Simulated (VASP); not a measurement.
# BeTe (Cm) in VASP: single point with PBE

Aim: the single point of BeTe with PBE.

Program: VASP 6.6.1. These are calculated values, not measurements. Logs are shortened: lines on timing, memory, paths and dates and some standing lists are left out, and cuts for length are marked.

### Step 1. The cell of the first run

The structure is monoclinic, space group Cm (No. 8). Conventional cell: a = 6.785 Å, b = 3.917 Å, c = 3.917 Å, α = 90.00°, β = 125.26°, γ = 90.00°. Be (site symmetry m) has 4 Te at 2.26 to 2.54 Å within 3.0 Å. Within 3.0 Å of Te (site symmetry m) lie 4 Be at 2.26 to 2.54 Å.

### Step 2. Single point, PBE

Contents of INCAR:

```
  PREC = Accurate
  ENCUT = 600
  EDIFF = 1E-6
  ISMEAR = 0
  SIGMA = 0.01
  LREAL = F
  LASPH = T
  NELM = 120
  ALGO = Normal
  ISIF = 2
  LWAVE = F
  LCHARG = F
  GGA = PE
  NBANDS = 11
  GGA_COMPAT = F
```

Contents of KPOINTS:

```
regular mesh
0
Gamma
  4 4 4
```

Contents of POSCAR:

```
BeTe
1.0
    0.0000000000      2.7700000000      2.7700000000
    2.7700000000      0.0000000000      2.7700000000
    2.7700000000      2.7700000000      0.0000000000
Be Te
1 1
Direct
    0.0000000000      0.0000000000      0.0450000000
    0.2500000000      0.2500000000      0.2500000000
```

Potentials or basis: VASP PAW PBE potentials, release 64 (Be, Te).

Started as:

```sh
cat potpaw_PBE.64/Be/POTCAR potpaw_PBE.64/Te/POTCAR > POTCAR
mpirun -np 1 vasp_std > vasp.out
```

OUTCAR:

```text
PREC = Accurate
   ENCUT = 600
   EDIFF = 1E-6
   ISMEAR = 0
   LREAL = F
   LASPH = T
   NELM = 120
   ISIF = 2
   GGA = PE

 ion  position               nearest neighbor table
   1  0.000  0.000  0.045-   2 2.26   2 2.41   2 2.41   2 2.54
   2  0.250  0.250  0.250-   1 2.26   1 2.41   1 2.41   1 2.54

  LATTYP: Found a face centered cubic cell.
 ALAT       =     5.5400000000

  Lattice vectors:

 A1 = (   0.0000000000,   2.7700000000,   2.7700000000)
 A2 = (   2.7700000000,   0.0000000000,   2.7700000000)
 A3 = (   2.7700000000,   2.7700000000,   0.0000000000)

Analysis of symmetry for initial positions (statically):
=====================================================================
 Subroutine PRICEL returns:
 Original cell was already a primitive cell.

 Routine SETGRP: Setting up the symmetry group for a
 face centered cubic supercell.

 Subroutine GETGRP returns: Found  2 space group operations
 (whereof  2 operations were pure point group operations)
 out of a pool of 48 trial point group operations.

The static configuration has the point symmetry C_1h.

Analysis of symmetry for dynamics (positions and initial velocities):
=====================================================================
 Subroutine PRICEL returns:
 Original cell was already a primitive cell.

 Routine SETGRP: Setting up the symmetry group for a
 face centered cubic supercell.

 Subroutine GETGRP returns: Found  2 space group operations
 (whereof  2 operations were pure point group operations)
 out of a pool of 48 trial point group operations.

The dynamic configuration has the point symmetry C_1h.

 Subroutine INISYM returns: Found  2 space group operations
 (whereof  2 operations are pure point group operations),
 and found     1 'primitive' translations

----------------------------------------------------------------------------------------

                                     Primitive cell

  volume of cell :      42.5079

  direct lattice vectors                    reciprocal lattice vectors
     0.000000000  2.770000000  2.770000000    -0.180505415  0.180505415  0.180505415
     2.770000000  0.000000000  2.770000000     0.180505415 -0.180505415  0.180505415
     2.770000000  2.770000000  0.000000000     0.180505415  0.180505415 -0.180505415

  length of vectors
     3.917371568  3.917371568  3.917371568     0.312644550  0.312644550  0.312644550

  position of ions in fractional coordinates (direct lattice)
     0.000000000  0.000000000  0.045000000
     0.250000000  0.250000000  0.250000000

  ion indices of the primitive-cell ions
   primitive index   ion index
                 1           1
                 2           2

----------------------------------------------------------------------------------------

 KPOINTS: regular mesh

Automatic generation of k-mesh.
 Grid dimensions read from file:
 generate k-points for:    4    4    4

 Generating k-lattice:

  Cartesian coordinates                     Fractional coordinates (reciprocal lattice)
    -0.045126354  0.045126354  0.045126354     0.250000000  0.000000000  0.000000000
     0.045126354 -0.045126354  0.045126354     0.000000000  0.250000000  0.000000000
     0.045126354  0.045126354 -0.045126354     0.000000000  0.000000000  0.250000000

  Length of vectors
     0.078161138  0.078161138  0.078161138

  Shift w.r.t. Gamma in fractional coordinates (k-lattice)
     0.000000000  0.000000000  0.000000000

 Subroutine IBZKPT returns following result:
 ===========================================

 Found     24 irreducible k-points:

 Following reciprocal coordinates:
            Coordinates               Weight
  0.000000  0.000000  0.000000      1.000000
  0.250000  0.000000  0.000000      4.000000
  0.000000  0.000000  0.250000      2.000000
  0.250000  0.250000  0.250000      2.000000
  0.500000  0.000000  0.000000      2.000000
  0.000000  0.000000  0.500000      1.000000
[... 16 lines left out ...]
 -0.250000  0.500000  0.250000      4.000000
  0.250000 -0.250000  0.500000      2.000000
   k-points           NKPTS =     24   k-points in BZ     NKDIM =     24   number of bands    NBANDS=     11
   number of dos      NEDOS =    301   number of ions     NIONS =      2
   total plane-waves  NPLWV =  32768
   dimension x,y,z NGX =    32 NGY =   32 NGZ =   32
   dimension x,y,z NGXF=    64 NGYF=   64 NGZF=   64
   ions per type =               1   1
   NGX,Y,Z   is equivalent  to a cutoff of  13.58, 13.58, 13.58 a.u.
   NGXF,Y,Z  is equivalent  to a cutoff of  27.16, 27.16, 27.16 a.u.
 SYSTEM =  unknown system
   PREC   = accura    normal or accurate (medium, high low for compatibility)
   ISTART =      0    job   : 0-new  1-cont  2-samecut
   ICHARG =      2    charge: 1-file 2-atom 10-const
   ISPIN  =      1    spin polarized calculation?
   LNONCOLLINEAR =      F non collinear calculations
   LSORBIT =      F    spin-orbit coupling
   LASPH  =      T    aspherical Exc in radial PAW
   ENCUT  =  600.0 eV  44.10 Ry    6.64 a.u.   7.82  7.82  7.82*2*pi/ulx,y,z
   NELM   =    120;   NELMIN=  2; NELMDL= -5     # of ELM steps
   EDIFF  = 0.1E-05   stopping-criterion for ELM
   LREAL  =      F    real-space projection
   EDIFFG = 0.1E-04   stopping-criterion for IOM
   NSW    =      0    number of steps for IOM
   IBRION =     -1    ionic relax: 0-MD 1-quasi-New 2-CG
   NFREE  =      0    steps in history (QN), initial steepest desc. (CG)
   ISIF   =      2    stress and relaxation
   ISYM   =      2    0-nonsym 1-usesym 2-fastsym
   POTIM  = 0.5000    time-step for ionic-motion
   TEBEG  =    0.0;   TEEND  =   0.0 temperature during run
   PSTRESS=    0.0 pullay stress
   NELECT =       8.0000    total number of electrons
   NUPDOWN=      -1.0000    fix difference up-down
   EMIN   =  10.00;   EMAX   =-10.00  energy-range for DOS
   EFERMI =   0.00;   METHOD = LEGACY
   ISMEAR =     0;   SIGMA  =   0.01  broadening in eV -4-tet -1-fermi 0-gaus
   EFERMI_NEDOS =   21; number of points for ismear=-14 and -15
   IALGO  =     38    algorithm
   IMIX   =      4    mixing-type and parameters
     AMIX     =   0.40;   BMIX     =  1.00
     AMIX_MAG =   1.60;   BMIX_MAG =  1.00
  volume/ion in A,a.u.               =      21.25       143.43
  Fermi-wavevector in a.u.,A,eV,Ry     =   0.938170  1.772885 11.975354  0.880164
  Thomas-Fermi vector in A             =   2.065355
   LORBIT       =      0    0 simple, 1 ext, 2 COOP (PROOUT), +10 PAW based schemes
   GGA     = PE    functional components
   LHFCALC =     F    Hartree Fock is set to
   AEXX    =    0.0000 exact exchange contribution
   IVDW    =     0    specifies the selected vdW correction
   LEPSILON=     F    determine dielectric tensor
   LRPA    =     F    only Hartree local field effects (RPA)
 non-spin polarized calculation
 Gauss-broadening in eV      SIGMA  =   0.01
  energy-cutoff  :      600.00
  volume of cell :       42.51
 maximum number of plane-waves:      1428
   NGX = 15   NGY = 15   NGZ = 15

 number of electron       8.0000000 magnetization

 Free energy of the ion-electron system (eV)
  ---------------------------------------------------
  ext. energy  EPLUGINS =         0.00000000
  ---------------------------------------------------
  free energy    TOTEN  =        -7.37788888 eV

  energy without entropy =       -7.37788888  energy(sigma->0) =       -7.37788888

 E-fermi :   6.2188     XC(G=0):  -9.2440

 val. band max:        6.1687779857   @ k =   0.0000   0.0000   0.0000
 cond. band min:       7.4508417180   @ k =   0.0000   0.5000   0.5000
 fundamental gap:      1.2820637323
 Fermi energy:         6.2187529891

 k-point     1 :       0.0000    0.0000    0.0000
  band No.  band energies     occupation
      1      -6.9572      2.00000
      2       5.0859      2.00000
      3       5.7173      2.00000
      4       6.1688      2.00000
      5       8.9800      0.00000
      6       9.1711      0.00000
      7       9.6445      0.00000
      8       9.9093      0.00000
      9      14.0247      0.00000
     10      16.0177      0.00000
     11      16.0311      0.00000

 k-point     2 :       0.2500    0.0000    0.0000
  band No.  band energies     occupation
      1      -6.3600      2.00000
      2       2.1649      2.00000
      3       4.5354      2.00000
      4       5.3825      2.00000
      5       8.9972      0.00000
      6       9.7233      0.00000
      7      10.7409      0.00000
      8      12.9548      0.00000
      9      14.4865      0.00000
     10      14.7576      0.00000
     11      15.0342      0.00000

 k-point     3 :       0.0000    0.0000    0.2500
  band No.  band energies     occupation
      1      -6.3648      2.00000
      2       2.4002      2.00000
      3       4.5413      2.00000
      4       5.0914      2.00000
      5       9.0175      0.00000
      6       9.7399      0.00000
      7      10.4454      0.00000
      8      12.8748      0.00000
      9      14.7527      0.00000
     10      14.9891      0.00000
     11      15.0553      0.00000

 k-point     4 :       0.2500    0.2500    0.2500
  band No.  band energies     occupation
      1      -6.3556      2.00000
      2       1.9271      2.00000
      3       4.8500      2.00000
      4       5.2895      2.00000
      5       9.1669      0.00000
      6      10.0436      0.00000
      7      10.5211      0.00000
      8      12.9908      0.00000
      9      14.4290      0.00000
     10      14.5204      0.00000
     11      14.8689      0.00000
[... 239 lines left out ...]
 k-point    22 :       0.0000    0.5000    0.5000
  band No.  band energies     occupation
      1      -4.9498      2.00000
      2       0.2855      2.00000
      3       2.6903      2.00000
      4       3.0053      2.00000
      5       7.4508      0.00000
      6       8.2833      0.00000
      7      15.5101      0.00000
      8      15.9461      0.00000
      9      17.2510      0.00000
     10      19.1590      0.00000
     11      19.2984      0.00000

 k-point    23 :      -0.2500    0.5000    0.2500
  band No.  band energies     occupation
      1      -4.9121      2.00000
      2       0.8302      2.00000
      3       1.7109      2.00000
      4       2.2830      2.00000
      5      10.5661      0.00000
      6      11.1021      0.00000
      7      11.6361      0.00000
      8      12.1926      0.00000
      9      16.6883      0.00000
     10      17.8524      0.00000
     11      18.8058      0.00000

 k-point    24 :       0.2500   -0.2500    0.5000
  band No.  band energies     occupation
      1      -4.9096      2.00000
      2       0.8773      2.00000
      3       1.6349      2.00000
      4       2.2991      2.00000
      5      10.6269      0.00000
      6      11.2597      0.00000
      7      11.5272      0.00000
      8      12.0401      0.00000
      9      16.8018      0.00000
     10      17.8974      0.00000
     11      18.7227      0.00000

------------------------ aborting loop because EDIFF is reached ----------------------------------------

  FORCE on cell =-STRESS in cart. coord.  units (eV):
  Direction    XX          YY          ZZ          XY          YZ          ZX
  --------------------------------------------------------------------------------------
  -------------------------------------------------------------------------------------
  Total        1.5224475      1.5224475      1.6504179      0.2912306      0.7623314      0.7623315
  in kB       57.3830453     57.3830453     62.2064199     10.9768636     28.7332733     28.7332745
  external PRESSURE =      58.9908368 kB  Pullay stress =       0.0000000 kB

 VOLUME and BASIS-vectors are now :
 -----------------------------------------------------------------------------
  energy-cutoff  :      600.00
  volume of cell :       42.51
      direct lattice vectors                 reciprocal lattice vectors
     0.000000000  2.770000000  2.770000000    -0.180505415  0.180505415  0.180505415
     2.770000000  0.000000000  2.770000000     0.180505415 -0.180505415  0.180505415
     2.770000000  2.770000000  0.000000000     0.180505415  0.180505415 -0.180505415

 POSITION                                       TOTAL-FORCE (eV/Angst)
 -----------------------------------------------------------------------------------
      0.12465      0.12465      0.00000        -0.981147     -0.981147     -0.373467
      1.38500      1.38500      1.38500         0.981147      0.981147      0.373467
 -----------------------------------------------------------------------------------
    total drift:                                0.000045      0.000045      0.000038

  FREE ENERGIE OF THE ION-ELECTRON SYSTEM (eV)
  ---------------------------------------------------
  free  energy   TOTEN  =        -7.3778888784 eV

  energy  without entropy=       -7.3778888784  energy(sigma->0) =       -7.37788888
```

It took 5.6 s on 1 thread of Intel Xeon 6975P-C (Granite Rapids), shared host; peak memory 0.17 GiB.

What came out:

```yaml
Free_energy: -7.3779 eV
Pressure: 5.9 GPa
Largest_force: 1.437 eV/Å
Band_gap_on_the_k_mesh: 1.28 eV, indirect (least direct gap 2.81 eV)
```

Forces on the atoms (eV/Å):
```
Be  -0.981 -0.981 -0.373
Te   0.981  0.981  0.373
```

Caveat: the k points lie up to 0.49 Å⁻¹ apart; spin-orbit coupling is left out, which moves the levels of the heavy elements; forces of over 1 eV/Å act on the atoms, so gaps and moduli don't describe the material at rest. A k mesh can miss the band edges.
